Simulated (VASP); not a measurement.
A run of VASP 6.6.1 is set up as follows.

The input INCAR:

```
SYSTEM = SiO
ALGO = Normal
EDIFF = 1E-6
ENCUT = 600
GGA = PS
GGA_COMPAT = .FALSE.
ISIF = 2
ISMEAR = 0
LASPH = .TRUE.
LCHARG = .FALSE.
LREAL = .FALSE.
LWAVE = .FALSE.
NBANDS = 12
NELM = 120
PREC = Accurate
SIGMA = 0.1
```

KPOINTS

```
k-points
0
G
  9 9 6
  0 0 0
```

The input POSCAR:

```
SiO
1.0
    2.5052679533      0.0000000000      0.0000000000
   -1.2526339766      2.1696256908      0.0000000000
    0.0000000000      0.0000000000      2.6761166372
Si O
1 1
Direct
    0.6666666667      0.3333333333      0.0000000000
    0.0000000000      0.0000000000      0.5000000000
```

Potentials or basis: VASP PAW PBE potentials, release 64 (Si, O).

Launch:

```bash
$ cat potpaw_PBE.64/Si/POTCAR potpaw_PBE.64/O/POTCAR > POTCAR
$ mpirun -np 1 vasp_std > vasp.out
```

(1) What does it give for the band gap on the k mesh?

(2) Predict the pressure.

## Answers

(1) zero (bands 5 and 6 overlap by 4.13 eV).

(2) 84.6 GPa.

Caveat: the k points lie up to 0.39 Å⁻¹ apart, too coarse for converged energies and pressures of a metal; the PAW data sets were made with another functional, which shifts forces and pressure a little.

Run time: the PBEsol single point behind this (2 atoms in its input) took 6.1 s of wall time on one MPI rank of Intel Xeon 8259CL. The host was shared with other jobs, which can slow a run.
